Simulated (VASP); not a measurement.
Write the native input for VASP 6.6.1 that does the following.

* Task: single point
* Functional: PBE
* Potentials or basis: VASP PAW PBE potentials, release 64 (Er, H)
* Cutoff: 600 eV
* k mesh: 8 × 8 × 8
* Occupations: fermi-dirac, width 0.05 eV
* Spin: collinear spin, zero start
* Starting moments: [0.0, 0.0] μB
* Fixed moment: 0 μB
* Dipole correction: no
* Further INCAR settings: ALGO = Normal; EDIFF = 1e-06; NBANDS = 22

The structure of ErH lies in POSCAR:

```
ErH
1.0
    0.0000000000      2.4358500000      2.4358500000
    2.4358500000      0.0000000000      2.4358500000
    2.4358500000      2.4358500000      0.0000000000
Er H
1 1
Direct
    0.0000000000      0.0000000000      0.0000000000
    0.5000000000      0.5000000000      0.5000000000
```

One way to write it, as run:

INCAR

```
SYSTEM = ErH
PREC = Accurate
ENCUT = 600
EDIFF = 1E-6
ISMEAR = -1
SIGMA = 0.05
LREAL = .FALSE.
LASPH = .TRUE.
NELM = 200
ALGO = Normal
ISIF = 2
LWAVE = .FALSE.
LCHARG = .TRUE.
ISPIN = 2
MAGMOM = 0 0
LORBIT = 11
NUPDOWN = 0.0
LMAXMIX = 6
GGA = PE
LELF = .TRUE.
LVHAR = .TRUE.
NBANDS = 22
GGA_COMPAT = .FALSE.
```

KPOINTS

```
regular mesh
0
G
  8 8 8
  0 0 0
```

Potentials or basis: VASP PAW PBE potentials, release 64 (Er, H).

Run with:

```sh
$ cat potpaw_PBE.64/Er/POTCAR potpaw_PBE.64/H/POTCAR > POTCAR
$ mpirun -np 1 vasp_std > vasp.out
```

It gave:

```
Pressure                                              : 2.6 GPa
Net moment                                            : 0.00 μB per cell
Site moments                                          : Er -0.51; H -0.00 μB
Valence electrons inside the program's atomic spheres : Er 19.78; H 0.52
```

Caveat: the magnetic or orbital state may not be the lowest; the total moment is fixed, so each spin has its own Fermi level.

Wall time 2.3 min on 1 thread of Intel(R) Xeon(R) Processor (Emerald Rapids) (shared host), peak memory 0.2 GiB.
